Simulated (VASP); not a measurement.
Input of a VASP 6.6.1 run:

Contents of INCAR:

```
SYSTEM = CmSe2
ALGO     = Normal         ! electronic algorithm
EDIFF    = 1E-6           ! SCF threshold, eV
ENCUT    = 500            ! plane-wave cutoff, eV
GGA      = CA             ! functional
GGA_COMPAT= .False.      
ISIF     = 2              ! what is computed and relaxed
ISMEAR   = 0              ! smearing method
ISPIN    = 2              ! spin polarisation
LASPH    = .True.         ! aspherical terms in the spheres
LCHARG   = .False.        ! write CHGCAR
LDAU     = .True.         ! DFT+U
LDAUJ    = 0 0          
LDAUL    = 3 -1           ! shell
LDAUPRINT= 1            
LDAUTYPE = 2            
LDAUU    = 6 0            ! U, eV
LMAXMIX  = 6              ! l up to which the mixer works
LORBIT   = 11             ! projections on sites
LREAL    = .False.        ! projectors in reciprocal space
LWAVE    = .False.        ! write WAVECAR
MAGMOM   = 6 0 0          ! initial moments
NBANDS   = 26             ! bands
NELM     = 200            ! most SCF steps
PREC     = Accurate       ! precision mode
SIGMA    = 0.05           ! smearing width, eV
```

File KPOINTS:

```
k-points
0
Gamma
  5 5 5
  0 0 0
```

POSCAR

```
CmSe2
1.0
    0.0000000000      3.4046647951      3.4046647951
    3.4046647951      0.0000000000      3.4046647951
    3.4046647951      3.4046647951      0.0000000000
Cm Se
1 2
Direct
    0.0000000000      0.0000000000      0.0000000000
    0.2500000000      0.2500000000      0.2500000000
    0.7500000000      0.7500000000      0.7500000000
```

Potentials or basis: VASP PAW LDA potentials, release 64 (Cm, Se).

Command:

```sh
$ cat potpaw_LDA.64/Cm/POTCAR potpaw_LDA.64/Se/POTCAR > POTCAR
$ mpirun -np 1 vasp_std > vasp.out
```

(1) What does it give for the net moment?

(2) Predict the pressure.

(3) Predict the site moments.

## Answers

(1) 6.90 μB per cell.

(2) -0.3 GPa.

(3) Cm +6.83; Se -0.07 μB.

Caveat: the magnetic or orbital state may not be the lowest.

Run time: the LDA+U single point behind this (3 atoms in its input) took 1.8 min (wall time) on one MPI rank of Intel Xeon 8259CL. The host was shared with other jobs.
